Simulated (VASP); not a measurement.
A run of VASP 6.6.1 is set up as follows.

Contents of POSCAR:

```
Pd
1.0
   -1.5722810000      1.5722810000      1.5722810000
    1.5722810000     -1.5722810000      1.5722810000
    1.5722810000      1.5722810000     -1.5722810000
Pd
1
Direct
    0.0000000000      0.0000000000      0.0000000000
```

Contents of INCAR.step1:

```
ALGO = Normal
EDIFF = 1E-5
ENCUT = 550
GGA = PE
GGA_COMPAT = F
ISMEAR = -1
ISPIN = 2
LASPH = T
LCHARG = F
LMAXMIX = 4
LREAL = F
LWAVE = T
MAGMOM = 0.3
NBANDS = 15
NELM = 200
NUPDOWN = 0.3
PREC = Accurate
SIGMA = 0.1
```

Contents of INCAR.step2:

```
ALGO = Normal
EDIFF = 1E-6
ENCUT = 550
GGA_COMPAT = F
ISIF = 2
ISMEAR = -1
ISPIN = 2
ISTART = 1
LASPH = T
LCHARG = F
LMAXMIX = 4
LMIXTAU = T
LORBIT = 11
LREAL = F
LWAVE = F
MAGMOM = 0.3
METAGGA = R2SCAN
NBANDS = 15
NELM = 200
NUPDOWN = 0.3
PREC = Accurate
SIGMA = 0.1
```

Contents of KPOINTS:

```
k-points
0
Gamma
  13 13 13
```

Potentials or basis: VASP PAW PBE potentials, release 64 (Pd).

Run with:

```console
$ cat potpaw_PBE.64/Pd/POTCAR > POTCAR
$ cp INCAR.step1 INCAR
$ mpirun -np 1 vasp_std > vasp.out
$ cp INCAR.step2 INCAR
$ mpirun -np 1 vasp_std > vasp.out
```

Q: Predict the pressure.

A: -4.1 GPa.

Caveat: the cell stands under tension; the PAW data sets were made with another functional, which shifts forces and pressure a little; the total moment is fixed, so each spin has its own Fermi level and the state may be an excited one.

The r2SCAN single point behind this took 87 s of wall time on one MPI rank of Intel Xeon 8481C. The host was shared with other jobs.
